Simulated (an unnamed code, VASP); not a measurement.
CuCl: VASP beside the unnamed code

The input INCAR:

```
SYSTEM = CuCl
ALGO     = Normal         ! electronic algorithm
EDIFF    = 1E-6           ! SCF threshold, eV
ENCUT    = 600            ! plane-wave cutoff, eV
GGA      = PE             ! functional
GGA_COMPAT= .FALSE.      
ISIF     = 2              ! what is computed and relaxed
ISMEAR   = -1             ! smearing method
LASPH    = .TRUE.         ! aspherical terms in the spheres
LCHARG   = .FALSE.        ! write CHGCAR
LREAL    = .FALSE.        ! projectors in reciprocal space
LWAVE    = .FALSE.        ! write WAVECAR
NBANDS   = 16             ! bands
NELM     = 120            ! most SCF steps
PREC     = Accurate       ! precision mode
SIGMA    = 0.05           ! smearing width, eV
```

Contents of KPOINTS:

```
k-points
0
G
  13 13 13
  0 0 0
```

The input POSCAR:

```
CuCl
1.0
    0.0000000000      2.7632527100      2.7632527100
    2.7632527100      0.0000000000      2.7632527100
    2.7632527100      2.7632527100      0.0000000000
Cu Cl
1 1
Direct
    0.0000000000      0.0000000000      0.0000000000
    0.7500000000      0.7500000000      0.7500000000
```

Input for the unnamed code:

```yaml
crystal:
  lattice:
    - [0.0, 2.76325271, 2.76325271]
    - [2.76325271, 0.0, 2.76325271]
    - [2.76325271, 2.76325271, 0.0]
  atoms:
    - { symbol: Cu, position: [0.0, 0.0, 0.0] }
    - { symbol: Cl, position: [0.75, 0.75, 0.75] }
kpoints:
  mp_grid: { grid: [13, 13, 13] }
scf:
  occupations: { method: fermi_dirac, width: 0.05 }
hamiltonian:
  xc: pbe
  pseudopotentials: { kind: all_electron, lapw: { basis_error: 0.00025 } }
output:
  forces: true
  stress: true
  eigenvalues: true
```

Change from the starting cell: volume scaled by 1.06.

Alike in both runs: task single point; functional PBE; k mesh 13 × 13 × 13; occupations fermi-dirac, width 0.05 eV; no spin polarisation.

```csv
,VASP,unnamed code
version,VASP 6.6.1,unnamed code
potentials or method,"VASP PAW PBE potentials, release 64 (Cu, Cl), cutoff 600 eV","all-electron LAPW, scalar-relativistic"
```

|  | VASP | unnamed code | unnamed code less VASP |
| --- | --- | --- | --- |
| pressure (GPa) | -2.3 | -2.3 | 0.00 |

The unnamed code ran all-electron here, and VASP with PAW potentials.
